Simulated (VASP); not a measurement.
# ScIn3As2 (P4/mmm) in VASP: single point with PBE

Aim: the single point of ScIn3As2 with PBE.

Everything below comes from runs of VASP 6.6.1. Logs are shortened: lines on timing, memory, paths and dates and some standing lists are left out, and cuts for length are marked.

### Step 1. The cell of the first run

The structure is tetragonal, space group P4/mmm (No. 123). The conventional cell has a = 5.685 Å, b = 5.685 Å, c = 8.082 Å, α = 90.00°, β = 90.00°, γ = 90.00°. Sc (site symmetry 4/mmm) has 4 In at 2.84 Å within 3.7 Å. Within 3.7 Å of In (site symmetry mmm) lie 2 Sc at 2.84 Å and 4 As at 3.20 Å. In (site symmetry 4/mmm) has 2 As at 2.57 Å within 3.4 Å. As (site symmetry 4mm) has 5 In at 2.57 to 3.20 Å and 1 As at 2.94 Å within 3.4 Å.

The cell was generated, and may not be a known phase.

### Step 2. Single point, PBE

Input file INCAR:

```
ALGO     = Fast           # electronic algorithm
EDIFF    = 1E-6           # SCF threshold, eV
ENCUT    = 520            # plane-wave cutoff, eV
GGA      = PE             # functional
ISIF     = 2              # what is computed and relaxed
ISMEAR   = 0              # smearing method
LASPH    = T              # aspherical terms in the spheres
LCHARG   = F              # write CHGCAR
LREAL    = F              # projectors in reciprocal space
LWAVE    = F              # write WAVECAR
NBANDS   = 39             # bands
NELM     = 60             # most SCF steps
PREC     = Accurate       # precision mode
SIGMA    = 0.1            # smearing width, eV
```

Input file KPOINTS:

```
k-points
0
Gamma
  8 8 6
```

Input file POSCAR:

```
ScIn3As2
1.0
    5.6851990099      0.0000000000      0.0000000000
    0.0000000000      5.6851990099      0.0000000000
    0.0000000000      0.0000000000      8.0815827427
Sc In As
1 3 2
Direct
    0.0000000000      0.0000000000      0.0000000000
    0.0000000000      0.5000000000      0.0000000000
    0.5000000000      0.0000000000      0.0000000000
    0.5000000000      0.5000000000      0.5000000000
    0.5000000000      0.5000000000      0.1818195095
    0.5000000000      0.5000000000      0.8181804905
```

Potentials or basis: VASP PAW PBE potentials, release 64 (Sc_sv, In_d, As).

Started as:

```console
cat potpaw_PBE.64/Sc_sv/POTCAR potpaw_PBE.64/In_d/POTCAR potpaw_PBE.64/As/POTCAR > POTCAR
mpirun -np 1 vasp_std > vasp.out
```

OUTCAR:

```text
EDIFF = 1E-6
   ENCUT = 520
   GGA = PE
   ISIF = 2
   ISMEAR = 0
   LASPH = T
   LREAL = F
   NELM = 60
   PREC = Accurate

 ion  position               nearest neighbor table
   1  0.000  0.000  0.000-   2 2.84   3 2.84   2 2.84   3 2.84
   2  0.000  0.500  0.000-   1 2.84   1 2.84   6 3.20   5 3.20   5 3.20   6 3.20   3 4.02   3 4.02
                             3 4.02   3 4.02
   3  0.500  0.000  0.000-   1 2.84   1 2.84   6 3.20   5 3.20   6 3.20   5 3.20   2 4.02   2 4.02
                             2 4.02   2 4.02
   4  0.500  0.500  0.500-   5 2.57   6 2.57
   5  0.500  0.500  0.182-   4 2.57   3 3.20   2 3.20   3 3.20   2 3.20
   6  0.500  0.500  0.818-   4 2.57   3 3.20   2 3.20   3 3.20   2 3.20

  LATTYP: Found a simple tetragonal cell.
 ALAT       =     5.6851990099
 C/A-ratio  =     1.4215127261

  Lattice vectors:

 A1 = (   5.6851990099,   0.0000000000,   0.0000000000)
 A2 = (   0.0000000000,   5.6851990099,   0.0000000000)
 A3 = (   0.0000000000,   0.0000000000,   8.0815827427)

Analysis of symmetry for initial positions (statically):
=====================================================================
 Subroutine PRICEL returns:
 Original cell was already a primitive cell.

 Routine SETGRP: Setting up the symmetry group for a
 simple tetragonal supercell.

 Subroutine GETGRP returns: Found 16 space group operations
 (whereof 16 operations were pure point group operations)
 out of a pool of 16 trial point group operations.

The static configuration has the point symmetry D_4h.

Analysis of symmetry for dynamics (positions and initial velocities):
=====================================================================
 Subroutine PRICEL returns:
 Original cell was already a primitive cell.

 Routine SETGRP: Setting up the symmetry group for a
 simple tetragonal supercell.

 Subroutine GETGRP returns: Found 16 space group operations
 (whereof 16 operations were pure point group operations)
 out of a pool of 16 trial point group operations.

The dynamic configuration has the point symmetry D_4h.

 Subroutine INISYM returns: Found 16 space group operations
 (whereof 16 operations are pure point group operations),
 and found     1 'primitive' translations

----------------------------------------------------------------------------------------

                                     Primitive cell

  volume of cell :     261.2088

  direct lattice vectors                    reciprocal lattice vectors
     5.685199010  0.000000000  0.000000000     0.175895338  0.000000000  0.000000000
     0.000000000  5.685199010  0.000000000     0.000000000  0.175895338  0.000000000
     0.000000000  0.000000000  8.081582743     0.000000000  0.000000000  0.123738138

  length of vectors
     5.685199010  5.685199010  8.081582743     0.175895338  0.175895338  0.123738138

  position of ions in fractional coordinates (direct lattice)
     0.000000000  0.000000000  0.000000000
     0.000000000  0.500000000  0.000000000
     0.500000000  0.000000000  0.000000000
     0.500000000  0.500000000  0.500000000
     0.500000000  0.500000000  0.181819510
     0.500000000  0.500000000  0.818180490

  ion indices of the primitive-cell ions
   primitive index   ion index
                 1           1
                 2           2
                 3           3
                 4           4
                 5           5
                 6           6

----------------------------------------------------------------------------------------

 KPOINTS: k-points

Automatic generation of k-mesh.
 Grid dimensions read from file:
 generate k-points for:    8    8    6

 Generating k-lattice:

  Cartesian coordinates                     Fractional coordinates (reciprocal lattice)
     0.021986917  0.000000000  0.000000000     0.125000000  0.000000000  0.000000000
     0.000000000  0.021986917  0.000000000     0.000000000  0.125000000  0.000000000
     0.000000000  0.000000000  0.020623023     0.000000000  0.000000000  0.166666667

  Length of vectors
     0.021986917  0.021986917  0.020623023

  Shift w.r.t. Gamma in fractional coordinates (k-lattice)
     0.000000000  0.000000000  0.000000000

 Subroutine IBZKPT returns following result:
 ===========================================

 Found     60 irreducible k-points:

 Following reciprocal coordinates:
            Coordinates               Weight
  0.000000  0.000000  0.000000      1.000000
  0.125000  0.000000  0.000000      4.000000
  0.250000  0.000000  0.000000      4.000000
  0.375000  0.000000  0.000000      4.000000
  0.500000  0.000000  0.000000      2.000000
  0.125000  0.125000  0.000000      4.000000
[... 16 lines left out ...]
  0.375000  0.125000  0.166667     16.000000
  0.500000  0.125000  0.166667      8.000000
 [... further k-points ...]
   k-points           NKPTS =     60   k-points in BZ     NKDIM =     60   number of bands    NBANDS=     39
   number of dos      NEDOS =    301   number of ions     NIONS =      6
   total plane-waves  NPLWV = 105840
   dimension x,y,z NGX =    42 NGY =   42 NGZ =   60
   dimension x,y,z NGXF=    84 NGYF=   84 NGZF=  120
   ions per type =               1   3   2
   NGX,Y,Z   is equivalent  to a cutoff of  12.28, 12.28, 12.34 a.u.
   NGXF,Y,Z  is equivalent  to a cutoff of  24.56, 24.56, 24.69 a.u.
 SYSTEM =  unknown system
   PREC   = accura    normal or accurate (medium, high low for compatibility)
   ISTART =      0    job   : 0-new  1-cont  2-samecut
   ICHARG =      2    charge: 1-file 2-atom 10-const
   ISPIN  =      1    spin polarized calculation?
   LNONCOLLINEAR =      F non collinear calculations
   LSORBIT =      F    spin-orbit coupling
   LASPH  =      T    aspherical Exc in radial PAW
   ENCUT  =  520.0 eV  38.22 Ry    6.18 a.u.  10.57 10.57 15.03*2*pi/ulx,y,z
   NELM   =     60;   NELMIN=  2; NELMDL= -5     # of ELM steps
   EDIFF  = 0.1E-05   stopping-criterion for ELM
   LREAL  =      F    real-space projection
   EDIFFG = 0.1E-04   stopping-criterion for IOM
   NSW    =      0    number of steps for IOM
   IBRION =     -1    ionic relax: 0-MD 1-quasi-New 2-CG
   NFREE  =      0    steps in history (QN), initial steepest desc. (CG)
   ISIF   =      2    stress and relaxation
   ISYM   =      2    0-nonsym 1-usesym 2-fastsym
   POTIM  = 0.5000    time-step for ionic-motion
   TEBEG  =    0.0;   TEEND  =   0.0 temperature during run
   PSTRESS=    0.0 pullay stress
   NELECT =      60.0000    total number of electrons
   NUPDOWN=      -1.0000    fix difference up-down
   EMIN   =  10.00;   EMAX   =-10.00  energy-range for DOS
   EFERMI =   0.00;   METHOD = LEGACY
   ISMEAR =     0;   SIGMA  =   0.10  broadening in eV -4-tet -1-fermi 0-gaus
   EFERMI_NEDOS =   21; number of points for ismear=-14 and -15
   IALGO  =     68    algorithm
   IMIX   =      4    mixing-type and parameters
     AMIX     =   0.40;   BMIX     =  1.00
     AMIX_MAG =   1.60;   BMIX_MAG =  1.00
  volume/ion in A,a.u.               =      43.53       293.79
  Fermi-wavevector in a.u.,A,eV,Ry     =   1.002604  1.894646 13.676771  1.005214
  Thomas-Fermi vector in A             =   2.135102
   LORBIT       =      0    0 simple, 1 ext, 2 COOP (PROOUT), +10 PAW based schemes
   GGA     = PE    functional components
   LHFCALC =     F    Hartree Fock is set to
   AEXX    =    0.0000 exact exchange contribution
   IVDW    =     0    specifies the selected vdW correction
   LEPSILON=     F    determine dielectric tensor
   LRPA    =     F    only Hartree local field effects (RPA)
 non-spin polarized calculation
 RMM-DIIS sequential band-by-band and
 Gauss-broadening in eV      SIGMA  =   0.10
  energy-cutoff  :      520.00
  volume of cell :      261.21
 maximum number of plane-waves:      7074
   NGX = 21   NGY = 21   NGZ = 31

 number of electron      59.9999976 magnetization

 Free energy of the ion-electron system (eV)
  ---------------------------------------------------
  ext. energy  EPLUGINS =         0.00000000
  ---------------------------------------------------
  free energy    TOTEN  =       -20.18990250 eV

  energy without entropy =      -20.17272358  energy(sigma->0) =      -20.18131304

 E-fermi :   1.9770     XC(G=0):  -7.0415

 val. band max:        1.9639222800   @ k =   0.3750   0.2500   0.0000
 cond. band min:       1.9864340049   @ k =   0.3750   0.3750   0.1667
 fundamental gap:      0.0225117250
 Fermi energy:         1.9769846488

 k-point     1 :       0.0000    0.0000    0.0000
  band No.  band energies     occupation
      1     -48.6458      2.00000
      2     -27.6044      2.00000
      3     -27.1330      2.00000
      4     -27.1330      2.00000
      5     -13.1643      2.00000
      6     -13.0529      2.00000
[... 31 lines left out ...]
     38       3.9706      0.00000
     39       3.9760      0.00000

 k-point     2 :       0.1250    0.0000    0.0000
  band No.  band energies     occupation
      1     -48.6458      2.00000
      2     -27.6044      2.00000
      3     -27.1339      2.00000
      4     -27.1331      2.00000
      5     -13.1641      2.00000
      6     -13.0528      2.00000
[... 31 lines left out ...]
     38       3.6114      0.00000
     39       4.1865      0.00000

 k-point     3 :       0.2500    0.0000    0.0000
  band No.  band energies     occupation
      1     -48.6457      2.00000
      2     -27.6044      2.00000
      3     -27.1360      2.00000
      4     -27.1331      2.00000
      5     -13.1635      2.00000
      6     -13.0525      2.00000
[... 832 lines left out ...]
 k-point    23 :       0.3750    0.1250    0.1667
  band No.  band energies     occupation
      1     -48.6456      2.00000
      2     -27.6045      2.00000
      3     -27.1381      2.00000
      4     -27.1340      2.00000
      5     -13.1614      2.00000
      6     -13.0526      2.00000
[... 31 lines left out ...]
     38       4.0048      0.00000
     39       4.4249      0.00000

 k-point    24 :       0.5000    0.1250    0.1667
  band No.  band energies     occupation
      1     -48.6456      2.00000
      2     -27.6045      2.00000
      3     -27.1390      2.00000
      4     -27.1341      2.00000
      5     -13.1613      2.00000
      6     -13.0526      2.00000
[... 31 lines left out ...]
     38       4.0426      0.00000
     39       5.2538      0.00000

 [... further k-points ...]

------------------------ aborting loop because EDIFF is reached ----------------------------------------

  FORCE on cell =-STRESS in cart. coord.  units (eV):
  Direction    XX          YY          ZZ          XY          YZ          ZX
  --------------------------------------------------------------------------------------
  -------------------------------------------------------------------------------------
  Total       -0.0066631     -0.0066631      0.0355314      0.0000000      0.0000000      0.0000000
  in kB       -0.0408695     -0.0408695      0.2179390      0.0000000      0.0000000      0.0000000
  external PRESSURE =       0.0454000 kB  Pullay stress =       0.0000000 kB

 VOLUME and BASIS-vectors are now :
 -----------------------------------------------------------------------------
  energy-cutoff  :      520.00
  volume of cell :      261.21
      direct lattice vectors                 reciprocal lattice vectors
     5.685199010  0.000000000  0.000000000     0.175895338  0.000000000  0.000000000
     0.000000000  5.685199010  0.000000000     0.000000000  0.175895338  0.000000000
     0.000000000  0.000000000  8.081582743     0.000000000  0.000000000  0.123738138

 POSITION                                       TOTAL-FORCE (eV/Angst)
 -----------------------------------------------------------------------------------
      0.00000      0.00000      0.00000         0.000000     -0.000000      0.000000
      0.00000      2.84260      0.00000         0.000000     -0.000000      0.000000
      2.84260      0.00000      0.00000         0.000000     -0.000000      0.000000
      2.84260      2.84260      4.04079         0.000000     -0.000000      0.000000
      2.84260      2.84260      1.46939         0.000000      0.000000     -0.010555
      2.84260      2.84260      6.61219         0.000000     -0.000000      0.010555
 -----------------------------------------------------------------------------------
    total drift:                                0.000000      0.000000     -0.000000

  FREE ENERGIE OF THE ION-ELECTRON SYSTEM (eV)
  ---------------------------------------------------
  free  energy   TOTEN  =       -20.1899024992 eV

  energy  without entropy=      -20.1727235785  energy(sigma->0) =      -20.18131304
```

Wall time 9.6 min (1 thread of AMD EPYC 9R45 (Zen 5), shared host); peak memory 0.66 GiB.

What came out:

```
Free energy            : -20.1899 eV
Pressure               : 0.0 GPa
Largest force          : 0.011 eV/Å
Band gap on the k mesh : zero (bands 30 and 31 overlap by 0.73 eV)
```

Forces in eV/Å, atoms in the order of the input:
```
Sc   0.000  0.000  0.000
In   0.000  0.000  0.000
In   0.000  0.000  0.000
In   0.000  0.000  0.000
As   0.000  0.000 -0.011
As   0.000  0.000  0.011
```

Caveat: spin-orbit coupling is left out, which moves the levels of the heavy elements.

The gap in the log of VASP goes by the Fermi energy; the results here count the filled bands.